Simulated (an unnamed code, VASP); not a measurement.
**Two plane-wave programs on InSbSeS2**

Contents of INCAR:

```
  PREC = Accurate
  ENCUT = 500
  EDIFF = 1E-7
  ISMEAR = 0
  SIGMA = 0.02
  LREAL = F
  LASPH = T
  NELM = 120
  ALGO = Normal
  ISIF = 3
  LWAVE = F
  LCHARG = F
  GGA = PE
  IBRION = 2
  NSW = 100
  EDIFFG = -0.01
  GGA_COMPAT = F
  NELMIN = 4
```

The input KPOINTS:

```
Automatic mesh
0
Gamma
  12 12 4
```

The input POSCAR:

```
InSbSeS2
1.0
    3.8720907000      0.0000000000      0.0000000000
   -1.9360454000      3.3533289000      0.0000000000
    0.0000000000      0.0000000000     10.1883018000
In Sb Se S
1 1 1 2
Direct
    0.3333333000      0.6666667000      0.9881220000
    0.6666667000      0.3333333000      0.6234370000
    0.0000000000      0.0000000000      0.4586350000
    0.6666667000      0.3333333000      0.1108110000
    0.0000000000      0.0000000000      0.8189940000
```

Input for the unnamed code:

```yaml
crystal:
  lattice:
    - [3.8720907, 0.0, 0.0]
    - [-1.9360454, 3.3533289, 0.0]
    - [0.0, 0.0, 10.1883018]
  atoms:
    - { symbol: In, position: [0.3333333, 0.6666667, 0.988122] }
    - { symbol: Sb, position: [0.6666667, 0.3333333, 0.623437] }
    - { symbol: Se, position: [0.0, 0.0, 0.458635] }
    - { symbol: S, position: [0.6666667, 0.3333333, 0.110811] }
    - { symbol: S, position: [0.0, 0.0, 0.818994] }
basis:
  ecutwfc: 420
kpoints:
  mp_grid: { grid: [12, 12, 4] }
hamiltonian:
  xc: pbe
scf:
  occupations: { method: gaussian, width: 0.02 }
output:
  forces: true
  stress: true
  eigenvalues: true
  write_density: true
  write_potential: true
  elf: true
  volumetric_format: npy
relax:
  adjacent_minimum: "off"
  f_tol: 0.01
  max_steps: 80
  cell: { stress_tol: 0.05 }
```

Change from the starting cell: relaxed end of: species swapped into the LaZnAgAs2 type (P3m1, No. 156).

Alike in both runs: task relaxation of cell and atoms; functional PBE; k mesh 12 × 12 × 4; occupations gaussian, width 0.02 eV; no spin polarisation.

|  | VASP | unnamed code |
| --- | --- | --- |
| version | VASP 6.6.1 | unnamed code |
| potentials or method | VASP PAW PBE potentials, release 64 (In_d, Sb, Se, S), cutoff 500 eV | scalar-relativistic, plane waves, PAW |
| valence electrons in the cell | 36 | 56 |

The unnamed code gave:

| Quantity | Value |
| --- | --- |
| gap on the k mesh at the Fermi level, each at its own relaxed structure (eV) | 0.43 |
| relaxed volume (Å³/atom) | 26.46 |
| relaxed cell length with the largest relative difference (Å) | 10.188 |

Q: Which values does VASP return?

A: gap on the k mesh at the Fermi level, each at its own relaxed structure (eV): 0.42; relaxed volume (Å³/atom): 26.43; relaxed cell length with the largest relative difference (Å): 10.184.

VASP's potentials hold 36 valence electrons a cell and the unnamed code's 56, so a difference there can come from the potentials and not from the codes.

Spin-orbit coupling is off throughout.

Run times:

- unnamed code: 34 s of wall time on 1 thread of an Intel Xeon Gold 6455B (Sapphire Rapids), started by `dft run input.yaml --threads 1 --pin off --max-ram 3072MiB --backend cpu --events-out ev --progress --plain --runs-dir out`.

Each run was timed once on a shared host, so it is rough. The unnamed code's time covers its whole relaxation, of 2 steps. The unnamed code was a development build.
